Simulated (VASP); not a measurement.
Write the native input for VASP 6.6.1 that does the following.

- Task: single point
- Functional: PBE
- Potentials or basis: VASP PAW PBE potentials, release 64 (K_sv, Br)
- Cutoff: 500 eV
- k mesh: 6 × 6 × 6
- Occupations: gaussian, width 0.1 eV
- Spin: no spin polarisation
- Dipole correction: no
- Further INCAR settings: ALGO = Normal; EDIFF = 1e-06; NBANDS = 15

The structure of KBr lies in POSCAR:

```
KBr
1.0
    0.0000000000      3.3836150823      3.3836150823
    3.3836150823      0.0000000000      3.3836150823
    3.3836150823      3.3836150823      0.0000000000
K Br
1 1
Direct
    0.0000000000      0.0000000000      0.0000000000
    0.5000000000      0.5000000000      0.5000000000
```

These files were run (other wordings do the same):

INCAR

```
SYSTEM = KBr
PREC = Accurate
ENCUT = 500
EDIFF = 1E-6
ISMEAR = 0
SIGMA = 0.1
LREAL = .False.
LASPH = .True.
NELM = 120
ALGO = Normal
ISIF = 2
LWAVE = .False.
LCHARG = .True.
GGA = PE
LELF = .True.
LVHAR = .True.
NBANDS = 15
GGA_COMPAT = .False.
```

KPOINTS

```
regular mesh
0
Gamma
  6 6 6
  0 0 0
```

Potentials or basis: VASP PAW PBE potentials, release 64 (K_sv, Br).

Launch:

```sh
$ cat potpaw_PBE.64/K_sv/POTCAR potpaw_PBE.64/Br/POTCAR > POTCAR
$ mpirun -np 1 vasp_std > vasp.out
```

Results of the run:

```
Pressure               : -0.3 GPa
Band gap on the k mesh : 4.24 eV
```

It took 22 s on 1 thread of Intel(R) Xeon(R) Platinum 8488C (Sapphire Rapids), with other jobs on the host, peak memory 0.2 GiB.
